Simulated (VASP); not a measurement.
# HfN in VASP: single point with PBE

Aim: the single point of HfN with PBE.

Everything below comes from runs of VASP 6.6.1. Logs are shortened: lines on timing, memory, paths and dates and some standing lists are left out, and cuts for length are marked.

## 1. The cell of the first run

The cell holds a slab with vacuum, 6 atoms: a = 3.216 Å, b = 3.216 Å, c = 21.947 Å, α = 90.00°, β = 90.00°, γ = 90.00°.

## 2. Single point, PBE

The input, INCAR:

```
SYSTEM = HfN
ALGO = Normal
DIPOL = 0.5 0.5 0.377
EDIFF = 1E-6
ENCUT = 520
GGA = PE
GGA_COMPAT = .FALSE.
IDIPOL = 3
ISIF = 2
ISMEAR = 1
LASPH = .TRUE.
LCHARG = .FALSE.
LDIPOL = .TRUE.
LREAL = .FALSE.
LWAVE = .FALSE.
NBANDS = 32
NELM = 120
NELMDL = -8
PREC = Accurate
SIGMA = 0.1
```

The input, KPOINTS:

```
k-points
0
G
  10 10 1
  0 0 0
```

The input, POSCAR:

```
HfN
1.0
    3.2158941683      0.0000000000      0.0000000000
    0.0000000000      3.2158941683      0.0000000000
    0.0000000000      0.0000000000     21.9465540364
Hf N
3 3
Direct
    0.0000000000      0.0000000000      0.2733914395
    0.5000000000      0.5000000000      0.3761054879
    0.0000000000      0.0000000000      0.4867433170
    0.5000000000      0.5000000000      0.2733914395
    0.0000000000      0.0000000000      0.3762231985
    0.5000000000      0.5000000000      0.4757502693
```

Potentials or basis: VASP PAW PBE potentials, release 64 (Hf_pv, N).

Command:

```
> cat potpaw_PBE.64/Hf_pv/POTCAR potpaw_PBE.64/N/POTCAR > POTCAR
> mpirun -np 1 vasp_std > vasp.out
```

OUTCAR:

```text
SYSTEM = HfN
   EDIFF = 1E-6
   ENCUT = 520
   GGA = PE
   ISIF = 2
   ISMEAR = 1
   LASPH = .TRUE.
   LREAL = .FALSE.
   NELM = 120
   NELMDL = -8
   PREC = Accurate

 ion  position               nearest neighbor table
   1  0.000  0.000  0.273-   5 2.26   4 2.27   4 2.27   4 2.27   4 2.27   2 3.20   2 3.20   2 3.20
                             2 3.20
   2  0.500  0.500  0.376-   6 2.19   4 2.25   5 2.27   5 2.27   5 2.27   5 2.27   1 3.20   1 3.20
                             1 3.20   1 3.20   3 3.33   3 3.33   3 3.33   3 3.33
   3  0.000  0.000  0.487-   6 2.29   6 2.29   6 2.29   6 2.29   5 2.43   2 3.33   2 3.33   2 3.33
                             2 3.33
   4  0.500  0.500  0.273-   2 2.25   1 2.27   1 2.27   1 2.27   1 2.27
   5  0.000  0.000  0.376-   1 2.26   2 2.27   2 2.27   2 2.27   2 2.27   3 2.43
   6  0.500  0.500  0.476-   2 2.19   3 2.29   3 2.29   3 2.29   3 2.29

  LATTYP: Found a simple tetragonal cell.
 ALAT       =     3.2158941683
 C/A-ratio  =     6.8244018266

  Lattice vectors:

 A1 = (   3.2158941683,   0.0000000000,   0.0000000000)
 A2 = (   0.0000000000,   3.2158941683,   0.0000000000)
 A3 = (   0.0000000000,   0.0000000000,  21.9465540364)

Analysis of symmetry for initial positions (statically):
=====================================================================
 Subroutine PRICEL returns:
 Original cell was already a primitive cell.

 Routine SETGRP: Setting up the symmetry group for a
 simple tetragonal supercell.

 Subroutine GETGRP returns: Found  8 space group operations
 (whereof  8 operations were pure point group operations)
 out of a pool of 16 trial point group operations.

The static configuration has the point symmetry C_4v.

Analysis of symmetry for dynamics (positions and initial velocities):
=====================================================================
 Subroutine PRICEL returns:
 Original cell was already a primitive cell.

 Routine SETGRP: Setting up the symmetry group for a
 simple tetragonal supercell.

 Subroutine GETGRP returns: Found  8 space group operations
 (whereof  8 operations were pure point group operations)
 out of a pool of 16 trial point group operations.

The dynamic configuration has the point symmetry C_4v.

 Subroutine INISYM returns: Found  8 space group operations
 (whereof  8 operations are pure point group operations),
 and found     1 'primitive' translations

----------------------------------------------------------------------------------------

                                     Primitive cell

  volume of cell :     226.9707

  direct lattice vectors                    reciprocal lattice vectors
     3.215894168  0.000000000  0.000000000     0.310955507  0.000000000  0.000000000
     0.000000000  3.215894168  0.000000000     0.000000000  0.310955507  0.000000000
     0.000000000  0.000000000 21.946554036     0.000000000  0.000000000  0.045565240

  length of vectors
     3.215894168  3.215894168 21.946554036     0.310955507  0.310955507  0.045565240

  position of ions in fractional coordinates (direct lattice)
     0.000000000  0.000000000  0.273391440
     0.500000000  0.500000000  0.376105488
     0.000000000  0.000000000  0.486743317
     0.500000000  0.500000000  0.273391440
     0.000000000  0.000000000  0.376223199
     0.500000000  0.500000000  0.475750269

  ion indices of the primitive-cell ions
   primitive index   ion index
                 1           1
                 2           2
                 3           3
                 4           4
                 5           5
                 6           6

----------------------------------------------------------------------------------------

 KPOINTS: k-points

Automatic generation of k-mesh.
 Grid dimensions read from file:
 generate k-points for:   10   10    1

 Generating k-lattice:

  Cartesian coordinates                     Fractional coordinates (reciprocal lattice)
     0.031095551  0.000000000  0.000000000     0.100000000  0.000000000  0.000000000
     0.000000000  0.031095551  0.000000000     0.000000000  0.100000000  0.000000000
     0.000000000  0.000000000  0.045565240     0.000000000  0.000000000  1.000000000

  Length of vectors
     0.031095551  0.031095551  0.045565240

  Shift w.r.t. Gamma in fractional coordinates (k-lattice)
     0.000000000  0.000000000  0.000000000

 Subroutine IBZKPT returns following result:
 ===========================================

 Found     21 irreducible k-points:

 Following reciprocal coordinates:
            Coordinates               Weight
  0.000000  0.000000  0.000000      1.000000
  0.100000  0.000000  0.000000      4.000000
  0.200000  0.000000  0.000000      4.000000
  0.300000  0.000000  0.000000      4.000000
  0.400000  0.000000  0.000000      4.000000
  0.500000  0.000000  0.000000      2.000000
[... 13 lines left out ...]
  0.500000  0.400000  0.000000      4.000000
  0.500000  0.500000  0.000000      1.000000
   k-points           NKPTS =     21   k-points in BZ     NKDIM =     21   number of bands    NBANDS=     32
   number of dos      NEDOS =    301   number of ions     NIONS =      6
   total plane-waves  NPLWV =  96768
   dimension x,y,z NGX =    24 NGY =   24 NGZ =  168
   dimension x,y,z NGXF=    48 NGYF=   48 NGZF=  336
   ions per type =               3   3
   NGX,Y,Z   is equivalent  to a cutoff of  12.41, 12.41, 12.73 a.u.
   NGXF,Y,Z  is equivalent  to a cutoff of  24.81, 24.81, 25.45 a.u.
 SYSTEM =  HfN
   PREC   = accura    normal or accurate (medium, high low for compatibility)
   ISTART =      0    job   : 0-new  1-cont  2-samecut
   ICHARG =      2    charge: 1-file 2-atom 10-const
   ISPIN  =      1    spin polarized calculation?
   LNONCOLLINEAR =      F non collinear calculations
   LSORBIT =      F    spin-orbit coupling
   LASPH  =      T    aspherical Exc in radial PAW
   ENCUT  =  520.0 eV  38.22 Ry    6.18 a.u.   5.98  5.98 40.81*2*pi/ulx,y,z
   NELM   =    120;   NELMIN=  2; NELMDL= -8     # of ELM steps
   EDIFF  = 0.1E-05   stopping-criterion for ELM
   LREAL  =      F    real-space projection
   EDIFFG = 0.1E-04   stopping-criterion for IOM
   NSW    =      0    number of steps for IOM
   IBRION =     -1    ionic relax: 0-MD 1-quasi-New 2-CG
   NFREE  =      0    steps in history (QN), initial steepest desc. (CG)
   ISIF   =      2    stress and relaxation
   ISYM   =      2    0-nonsym 1-usesym 2-fastsym
   POTIM  = 0.5000    time-step for ionic-motion
   TEBEG  =    0.0;   TEEND  =   0.0 temperature during run
   PSTRESS=    0.0 pullay stress
   NELECT =      45.0000    total number of electrons
   NUPDOWN=      -1.0000    fix difference up-down
   EMIN   =  10.00;   EMAX   =-10.00  energy-range for DOS
   EFERMI =   0.00;   METHOD = LEGACY
   ISMEAR =     1;   SIGMA  =   0.10  broadening in eV -4-tet -1-fermi 0-gaus
   EFERMI_NEDOS =   21; number of points for ismear=-14 and -15
   IALGO  =     38    algorithm
   IMIX   =      4    mixing-type and parameters
     AMIX     =   0.40;   BMIX     =  1.00
     AMIX_MAG =   1.60;   BMIX_MAG =  1.00
  volume/ion in A,a.u.               =      37.83       255.28
  Fermi-wavevector in a.u.,A,eV,Ry     =   0.954602  1.803936 12.398516  0.911265
  Thomas-Fermi vector in A             =   2.083364
   LORBIT       =      0    0 simple, 1 ext, 2 COOP (PROOUT), +10 PAW based schemes
   GGA     = PE    functional components
   LHFCALC =     F    Hartree Fock is set to
   AEXX    =    0.0000 exact exchange contribution
   IVDW    =     0    specifies the selected vdW correction
   LEPSILON=     F    determine dielectric tensor
   LRPA    =     F    only Hartree local field effects (RPA)
 non-spin polarized calculation
 Methfessel and Paxton  Order N= 1 SIGMA  =   0.10
  energy-cutoff  :      520.00
  volume of cell :      226.97
 maximum number of plane-waves:      6176
 NGX is ok and might be reduce to    24
   NGX = 11   NGY = 11   NGZ = 81

 dipolmoment           0.000000      0.000000     -0.002725 electrons x Angstroem

 number of electron      44.9999997 magnetization

 dipolmoment           0.000000      0.000000      0.053199 electrons x Angstroem

 Free energy of the ion-electron system (eV)
  ---------------------------------------------------
  ext. energy  EPLUGINS =         0.00000000
  ---------------------------------------------------
  free energy    TOTEN  =       -62.66444459 eV

  energy without entropy =      -62.66279999  energy(sigma->0) =      -62.66389639

 E-fermi :   0.5342     XC(G=0):  -5.0205

 val. band max:        0.5292715853   @ k =   0.3000   0.0000   0.0000
 cond. band min:       0.5572833049   @ k =   0.3000   0.1000   0.0000
 fundamental gap:      0.0280117196
 Fermi energy:         0.5341989010

 k-point     1 :       0.0000    0.0000    0.0000
  band No.  band energies     occupation
      1     -31.7488      2.00000
      2     -31.5632      2.00000
      3     -31.2255      2.00000
      4     -31.2255      2.00000
      5     -31.0613      2.00000
      6     -31.0613      2.00000
[... 24 lines left out ...]
     31       3.0208      0.00000
     32       3.1156      0.00000

 k-point     2 :       0.1000    0.0000    0.0000
  band No.  band energies     occupation
      1     -31.7431      2.00000
      2     -31.5625      2.00000
      3     -31.2722      2.00000
      4     -31.2199      2.00000
      5     -31.1214      2.00000
      6     -31.0542      2.00000
[... 24 lines left out ...]
     31       3.1426      0.00000
     32       3.4231      0.00000

 k-point     3 :       0.2000    0.0000    0.0000
  band No.  band energies     occupation
      1     -31.7304      2.00000
      2     -31.5635      2.00000
      3     -31.3892      2.00000
      4     -31.2509      2.00000
      5     -31.2050      2.00000
      6     -31.0353      2.00000
[... 24 lines left out ...]
     31       3.5334      0.00000
     32       4.2670      0.00000

 k-point     4 :       0.3000    0.0000    0.0000
  band No.  band energies     occupation
      1     -31.7217      2.00000
      2     -31.5818      2.00000
      3     -31.5143      2.00000
      4     -31.3938      2.00000
      5     -31.1867      2.00000
      6     -31.0296      2.00000
[... 24 lines left out ...]
     31       4.0554      0.00000
     32       4.3909      0.00000

 k-point     5 :       0.4000    0.0000    0.0000
  band No.  band energies     occupation
      1     -31.7253      2.00000
      2     -31.6575      2.00000
      3     -31.5525      2.00000
      4     -31.5040      2.00000
      5     -31.1718      2.00000
      6     -31.1047      2.00000
[... 479 lines left out ...]
     31       5.0213      0.00000
     32       5.0978      0.00000

 k-point    19 :       0.4000    0.4000    0.0000
  band No.  band energies     occupation
      1     -31.6537      2.00000
      2     -31.5548      2.00000
      3     -31.5460      2.00000
      4     -31.4687      2.00000
      5     -31.4020      2.00000
      6     -31.4012      2.00000
[... 24 lines left out ...]
     31       5.1781      0.00000
     32       5.2930      0.00000

 k-point    20 :       0.5000    0.4000    0.0000
  band No.  band energies     occupation
      1     -31.6465      2.00000
      2     -31.5877      2.00000
      3     -31.5434      2.00000
      4     -31.4519      2.00000
      5     -31.4469      2.00000
      6     -31.3911      2.00000
[... 24 lines left out ...]
     31       5.6219      0.00000
     32       5.6220      0.00000

 k-point    21 :       0.5000    0.5000    0.0000
  band No.  band energies     occupation
      1     -31.6378      2.00000
      2     -31.5795      2.00000
      3     -31.5795      2.00000
      4     -31.4372      2.00000
      5     -31.4372      2.00000
      6     -31.4310      2.00000
[... 24 lines left out ...]
     31       5.6259      0.00000
     32       5.7803      0.00000

------------------------ aborting loop because EDIFF is reached ----------------------------------------

 vacuum level on the upper side and lower side of the slab       (xc-potential included)         0.217        -0.701

  FORCE on cell =-STRESS in cart. coord.  units (eV):
  Direction    XX          YY          ZZ          XY          YZ          ZX
  --------------------------------------------------------------------------------------
  -------------------------------------------------------------------------------------
  Total       -8.0684668     -8.0684668     -2.3182831      0.0000000      0.0000000      0.0000000
  in kB      -56.9549877    -56.9549877    -16.3646685      0.0000000      0.0000000      0.0000000
  external PRESSURE =     -43.4248813 kB  Pullay stress =       0.0000000 kB

 VOLUME and BASIS-vectors are now :
 -----------------------------------------------------------------------------
  energy-cutoff  :      520.00
  volume of cell :      226.97
      direct lattice vectors                 reciprocal lattice vectors
     3.215894168  0.000000000  0.000000000     0.310955507  0.000000000  0.000000000
     0.000000000  3.215894168  0.000000000     0.000000000  0.310955507  0.000000000
     0.000000000  0.000000000 21.946554036     0.000000000  0.000000000  0.045565240

 POSITION                                       TOTAL-FORCE (eV/Angst)
 -----------------------------------------------------------------------------------
      0.00000      0.00000      6.00000         0.000000      0.000000      1.187880
      1.60795      1.60795      8.25422         0.000000      0.000000      0.047520
      0.00000      0.00000     10.68234         0.000000      0.000000     -2.290189
      1.60795      1.60795      6.00000        -0.000000     -0.000000     -0.944229
      0.00000      0.00000      8.25680         0.000000      0.000000      0.246691
      1.60795      1.60795     10.44108         0.000000      0.000000      1.752328
 -----------------------------------------------------------------------------------
    total drift:                                0.000000      0.000000     -0.000283

  FREE ENERGIE OF THE ION-ELECTRON SYSTEM (eV)
  ---------------------------------------------------
  free  energy   TOTEN  =       -62.6644445899 eV

  energy  without entropy=      -62.6627999947  energy(sigma->0) =      -62.66389639

 vacuum level on the upper side and lower side of the slab         3.910         2.976
```

Run time: 5.3 min. Hardware: 1 thread of Intel Xeon 8481C, shared host; peak memory 0.37 GiB.

What came out:

```
Free energy            : -62.6644 eV
Largest force          : 2.290 eV/Å
Band gap on the k mesh : zero (an odd number of electrons rules out a gap without spin polarisation)
```

Forces in eV/Å, atoms in the order of the input:
```
Hf   0.000  0.000  1.188
Hf   0.000  0.000  0.048
Hf   0.000  0.000 -2.290
N    0.000  0.000 -0.944
N    0.000  0.000  0.247
N    0.000  0.000  1.752
```

Caveat: spin-orbit coupling is left out, which moves the levels of the heavy elements; an odd number of electrons without spin polarisation forces a metal; a magnetic or distorted state may lie lower.

The gap in the log of VASP goes by the Fermi energy; the results here count the filled bands.